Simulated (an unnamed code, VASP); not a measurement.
# One calculation of Zr, two programs

INCAR

```
ALGO = Fast ; EDIFF = 1E-6
ENCUT = 520 ; GGA = PE
ISIF = 2 ; ISMEAR = 0
LASPH = T ; LCHARG = F
LREAL = F ; LWAVE = F
NBANDS = 19 ; NELM = 60
PREC = Accurate ; SIGMA = 0.15
```

KPOINTS

```
k-points
0
Gamma
  18 18 10
```

File POSCAR:

```
Zr
1.0
    3.2319982225      0.0000000000      0.0000000000
   -1.6159991112      2.7989925657      0.0000000000
    0.0000000000      0.0000000000      5.1470000000
Zr
2
Direct
    0.2797426229      0.5594852459      0.1917136196
    0.6666666667      0.3333333333      0.7500000000
```

Input for the unnamed code:

```yaml
crystal:
  lattice:
    - [3.2319982225, 0.0, 0.0]
    - [-1.6159991112, 2.7989925657, 0.0]
    - [0.0, 0.0, 5.147]
  atoms:
    - { symbol: Zr, position: [0.2797426229, 0.5594852459, 0.1917136196] }
    - { symbol: Zr, position: [0.6666666667, 0.3333333333, 0.75] }
basis:
  ecutwfc: 420
kpoints:
  mp_grid: { grid: [18, 18, 10] }
hamiltonian:
  xc: pbe
scf:
  occupations: { method: gaussian, width: 0.15 }
output:
  forces: true
  stress: true
  eigenvalues: true
```

Alike in both runs: task single point; functional PBE; k mesh 18 × 18 × 10; occupations gaussian, width 0.15 eV; no spin polarisation.

|  | VASP | unnamed code |
| --- | --- | --- |
| version | VASP 6.6.1 | unnamed code |
| potentials or method | VASP PAW PBE potentials, release 64 (Zr_sv) | scalar-relativistic, plane waves, PAW |
| plane-wave cutoff (eV) | 520 | 420 |
| valence electrons in the cell | 24 | 24 |

|  | VASP | unnamed code | unnamed code less VASP |
| --- | --- | --- | --- |
| gap on the k mesh at the Fermi level (eV) | none | none | - |
| pressure (GPa) | 3.2 | 3.2 | -0.03 |
| traceless stress, the component that is largest in VASP (GPa) | -3.41 | -3.39 | +0.021 |
| rms of the force components (eV/Å) | 0.984 | 0.982 | -0.0024 |

Atom by atom the forces differ by 0.003 eV/Å (rms over components). A gap of «none» marks a metal or a gap that the smearing closes.

Run times:

|  | unnamed code | VASP |
| --- | --- | --- |
| wall time | 27 s | not given |
| run on | 1 thread | 1 core |
| processor | Arm Neoverse V1 | AMD EPYC 9R45 (Zen 5) |
| launch command | `dft run input.yaml --threads 1 --pin off --max-ram 2560MiB --backend cpu --events-out ev --progress --plain --runs-dir out` | `mpirun -np 1 vasp_std > vasp.out` |

Each time is that of a single run on a host shared with other jobs, which can slow it. A time includes anything else that the run computed. The unnamed code was a development build. These times show the scale of the cost.
